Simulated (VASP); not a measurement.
# AlP (F-43m) in VASP: a series of runs

AlP is run at these levels: PBE; tasks: single point.

Everything below comes from runs of VASP 6.6.1. Logs are shortened: lines on timing, memory, paths and dates and some standing lists are left out, and cuts for length are marked.

## Step 1: The cell of the first run

Symmetry: F-43m, No. 216, cubic system. Conventional cell: a = 5.479 Å, b = 5.479 Å, c = 5.479 Å, α = 90.00°, β = 90.00°, γ = 90.00°. Within 3.1 Å of Al (site symmetry -43m) lie 4 P at 2.37 Å. Within 3.1 Å of P (site symmetry -43m) lie 4 Al at 2.37 Å.

## Step 2: Single point, PBE

Contents of INCAR:

```
SYSTEM = AlP
ALGO = Normal
EDIFF = 1E-6
ENCUT = 500
GGA = PE
GGA_COMPAT = .False.
ISIF = 2
ISMEAR = 0
LASPH = .True.
LCHARG = .True.
LELF = .True.
LREAL = .False.
LVHAR = .True.
LWAVE = .False.
NBANDS = 11
NELM = 120
PREC = Accurate
SIGMA = 0.01
```

Contents of KPOINTS:

```
k-points
0
Gamma
  4 4 4
  0 0 0
```

Contents of POSCAR:

```
AlP
1.0
    0.0000000000      2.7392607946      2.7392607946
    2.7392607946      0.0000000000      2.7392607946
    2.7392607946      2.7392607946      0.0000000000
Al P
1 1
Direct
    0.0000000000      0.0000000000      0.0000000000
    0.2500000000      0.2500000000      0.2500000000
```

Potentials or basis: VASP PAW PBE potentials, release 64 (Al, P).

The run is started by

```console
> cat potpaw_PBE.64/Al/POTCAR potpaw_PBE.64/P/POTCAR > POTCAR
> mpirun -np 1 vasp_std > vasp.out
```

OUTCAR:

```text
SYSTEM = AlP
   EDIFF = 1E-6
   ENCUT = 500
   GGA = PE
   ISIF = 2
   ISMEAR = 0
   LASPH = .True.
   LREAL = .False.
   NELM = 120
   PREC = Accurate

 ion  position               nearest neighbor table
   1  0.000  0.000  0.000-   2 2.37   2 2.37   2 2.37   2 2.37
   2  0.250  0.250  0.250-   1 2.37   1 2.37   1 2.37   1 2.37

  LATTYP: Found a face centered cubic cell.
 ALAT       =     5.4785215892

  Lattice vectors:

 A1 = (   0.0000000000,   2.7392607946,   2.7392607946)
 A2 = (   2.7392607946,   0.0000000000,   2.7392607946)
 A3 = (   2.7392607946,   2.7392607946,   0.0000000000)

Analysis of symmetry for initial positions (statically):
=====================================================================
 Subroutine PRICEL returns:
 Original cell was already a primitive cell.

 Routine SETGRP: Setting up the symmetry group for a
 face centered cubic supercell.

 Subroutine GETGRP returns: Found 24 space group operations
 (whereof 24 operations were pure point group operations)
 out of a pool of 48 trial point group operations.

The static configuration has the point symmetry T_d .

Analysis of symmetry for dynamics (positions and initial velocities):
=====================================================================
 Subroutine PRICEL returns:
 Original cell was already a primitive cell.

 Routine SETGRP: Setting up the symmetry group for a
 face centered cubic supercell.

 Subroutine GETGRP returns: Found 24 space group operations
 (whereof 24 operations were pure point group operations)
 out of a pool of 48 trial point group operations.

The dynamic configuration has the point symmetry T_d .

 Subroutine INISYM returns: Found 24 space group operations
 (whereof 24 operations are pure point group operations),
 and found     1 'primitive' translations

----------------------------------------------------------------------------------------

                                     Primitive cell

  volume of cell :      41.1084

  direct lattice vectors                    reciprocal lattice vectors
     0.000000000  2.739260795  2.739260795    -0.182530996  0.182530996  0.182530996
     2.739260795  0.000000000  2.739260795     0.182530996 -0.182530996  0.182530996
     2.739260795  2.739260795  0.000000000     0.182530996  0.182530996 -0.182530996

  length of vectors
     3.873899767  3.873899767  3.873899767     0.316152958  0.316152958  0.316152958

  position of ions in fractional coordinates (direct lattice)
     0.000000000  0.000000000  0.000000000
[... 68 lines left out ...]
   ISYM   =      2    0-nonsym 1-usesym 2-fastsym
   POTIM  = 0.5000    time-step for ionic-motion
   TEBEG  =    0.0;   TEEND  =   0.0 temperature during run
   PSTRESS=    0.0 pullay stress
   NELECT =       8.0000    total number of electrons
   NUPDOWN=      -1.0000    fix difference up-down
   EMIN   =  10.00;   EMAX   =-10.00  energy-range for DOS
   EFERMI =   0.00;   METHOD = LEGACY
   ISMEAR =     0;   SIGMA  =   0.01  broadening in eV -4-tet -1-fermi 0-gaus
   EFERMI_NEDOS =   21; number of points for ismear=-14 and -15
   IALGO  =     38    algorithm
   IMIX   =      4    mixing-type and parameters
     AMIX     =   0.40;   BMIX     =  1.00
     AMIX_MAG =   1.60;   BMIX_MAG =  1.00
  volume/ion in A,a.u.               =      20.55       138.71
  Fermi-wavevector in a.u.,A,eV,Ry     =   0.948698  1.792780 12.245630  0.900028
  Thomas-Fermi vector in A             =   2.076911
   LORBIT       =      0    0 simple, 1 ext, 2 COOP (PROOUT), +10 PAW based schemes
   GGA     = PE    functional components
   LHFCALC =     F    Hartree Fock is set to
   AEXX    =    0.0000 exact exchange contribution
   IVDW    =     0    specifies the selected vdW correction
   LEPSILON=     F    determine dielectric tensor
   LRPA    =     F    only Hartree local field effects (RPA)
 non-spin polarized calculation
 Gauss-broadening in eV      SIGMA  =   0.01
  energy-cutoff  :      500.00
  volume of cell :       41.11
 maximum number of plane-waves:      1056
   NGX = 15   NGY = 15   NGZ = 15

 number of electron       8.0000001 magnetization

 Free energy of the ion-electron system (eV)
  ---------------------------------------------------
  ext. energy  EPLUGINS =         0.00000000
  ---------------------------------------------------
  free energy    TOTEN  =       -10.27970039 eV

  energy without entropy =      -10.27970039  energy(sigma->0) =      -10.27970039

 E-fermi :   4.6194     XC(G=0):  -9.1524

 val. band max:        4.5260544330   @ k =   0.0000   0.0000   0.0000
 cond. band min:       6.1013387725   @ k =   0.5000   0.5000   0.0000
 fundamental gap:      1.5752843395
 Fermi energy:         4.6194252057

 k-point     1 :       0.0000    0.0000    0.0000
  band No.  band energies     occupation
      1      -6.9262      2.00000
      2       4.5261      2.00000
      3       4.5261      2.00000
      4       4.5261      2.00000
      5       7.7390      0.00000
      6       9.0483      0.00000
      7       9.0483      0.00000
      8       9.0483      0.00000
      9      13.3273      0.00000
     10      13.3273      0.00000
     11      14.7268      0.00000
[... 85 lines left out ...]
 k-point     8 :      -0.2500    0.5000    0.2500
  band No.  band energies     occupation
      1      -4.5600      2.00000
      2      -0.3846      2.00000
      3       1.3822      2.00000
      4       1.7329      2.00000
      5       8.8360      0.00000
      6      10.4039      0.00000
      7      10.6510      0.00000
      8      10.8514      0.00000
      9      15.7178      0.00000
     10      16.4155      0.00000
     11      17.7522      0.00000

------------------------ aborting loop because EDIFF is reached ----------------------------------------

  FORCE on cell =-STRESS in cart. coord.  units (eV):
  Direction    XX          YY          ZZ          XY          YZ          ZX
  --------------------------------------------------------------------------------------
  -------------------------------------------------------------------------------------
  Total        0.4266666      0.4266666      0.4266666      0.0000000      0.0000000      0.0000000
  in kB       16.6291136     16.6291136     16.6291136      0.0000000      0.0000000      0.0000000
  external PRESSURE =      16.6291136 kB  Pullay stress =       0.0000000 kB

 VOLUME and BASIS-vectors are now :
 -----------------------------------------------------------------------------
  energy-cutoff  :      500.00
  volume of cell :       41.11
      direct lattice vectors                 reciprocal lattice vectors
     0.000000000  2.739260795  2.739260795    -0.182530996  0.182530996  0.182530996
     2.739260795  0.000000000  2.739260795     0.182530996 -0.182530996  0.182530996
     2.739260795  2.739260795  0.000000000     0.182530996  0.182530996 -0.182530996

 POSITION                                       TOTAL-FORCE (eV/Angst)
 -----------------------------------------------------------------------------------
      0.00000      0.00000      0.00000        -0.000000     -0.000000     -0.000000
      1.36963      1.36963      1.36963         0.000000      0.000000      0.000000
 -----------------------------------------------------------------------------------
    total drift:                               -0.000000     -0.000000     -0.000000

  FREE ENERGIE OF THE ION-ELECTRON SYSTEM (eV)
  ---------------------------------------------------
  free  energy   TOTEN  =       -10.2797003907 eV

  energy  without entropy=      -10.2797003907  energy(sigma->0) =      -10.27970039
```

OSZICAR:

```text
N       E                     dE             d eps       ncg     rms          rms(c)
DAV:   1     0.105744426978E+02    0.10574E+02   -0.29399E+03   176   0.529E+02
DAV:   2    -0.986179206133E+01   -0.20436E+02   -0.19976E+02   224   0.954E+01
DAV:   3    -0.106461199546E+02   -0.78433E+00   -0.78315E+00   228   0.171E+01
DAV:   4    -0.106531772429E+02   -0.70573E-02   -0.70567E-02   206   0.199E+00
DAV:   5    -0.106533251717E+02   -0.14793E-03   -0.14793E-03   233   0.272E-01    0.451E+00
DAV:   6    -0.103245645411E+02    0.32876E+00   -0.65076E-01   200   0.301E+00    0.288E+00
DAV:   7    -0.102786193497E+02    0.45945E-01   -0.24158E-01   203   0.201E+00    0.148E+00
DAV:   8    -0.102795817114E+02   -0.96236E-03   -0.17215E-02   197   0.639E-01    0.244E-01
DAV:   9    -0.102795000457E+02    0.81666E-04   -0.83368E-04   208   0.158E-01    0.104E-01
DAV:  10    -0.102796958528E+02   -0.19581E-03   -0.29018E-04   197   0.895E-02    0.139E-02
DAV:  11    -0.102796995750E+02   -0.37221E-05   -0.23755E-05   233   0.224E-02    0.103E-02
DAV:  12    -0.102797003907E+02   -0.81573E-06   -0.13245E-06   200   0.677E-03
   1 F= -.10279700E+02 E0= -.10279700E+02  d E =-.363057E-41
```

Run time: 8.7 s. Hardware: 1 thread of AMD EPYC 7R13, shared host; peak memory 0.12 GiB.

Results:

```yaml
Free_energy: -10.2797 eV
Pressure: 1.7 GPa
Band_gap_on_the_k_mesh: 1.58 eV, indirect (least direct gap 3.21 eV)
```

Caveat: the k points lie up to 0.50 Å⁻¹ apart. A k mesh can miss the band edges.

## Step 3: Single point, PBE

Contents of INCAR:

```
PREC = Accurate
ENCUT = 500
EDIFF = 1E-6
ISMEAR = 0
SIGMA = 0.01
LREAL = F
LASPH = T
NELM = 120
ALGO = Normal
ISIF = 2
LWAVE = F
LCHARG = T
GGA = PE
LELF = T
LVHAR = T
NBANDS = 11
GGA_COMPAT = F
```

Contents of KPOINTS:

```
regular mesh
0
Gamma
  4 4 4
```

POSCAR is that of step 2.

Potentials or basis: VASP PAW PBE potentials, release 64 (Al, P).

The run is started by

```console
> cat potpaw_PBE.64/Al/POTCAR potpaw_PBE.64/P/POTCAR > POTCAR
> mpirun -np 1 vasp_std > vasp.out
```

It took 8.7 s on 1 thread of AMD EPYC 7R13, shared host; peak memory 0.12 GiB.

The run converged. Its results:

| Property | Result |
| --- | --- |
| Free energy | -10.2797 eV |
| Pressure | 1.7 GPa |
| Band gap on the k mesh | 1.58 eV, indirect (least direct gap 3.21 eV) |

Levels at points of the mesh, in eV from the valence-band top:
```tsv
k point	band 1	band 2	band 3	band 4	band 5	band 6	band 7	band 8
(0.00, 0.00, 0.00)	-11.45	0.00	0.00	0.00	3.21	4.52	4.52	4.52
(0.50, 0.00, 0.00)	-9.79	-5.50	-0.76	-0.76	2.76	4.79	4.79	8.23
(0.50, 0.50, 0.00)	-9.13	-5.29	-2.09	-2.09	1.58	2.45	10.97	10.97
```

Caveat: the k points lie up to 0.50 Å⁻¹ apart.
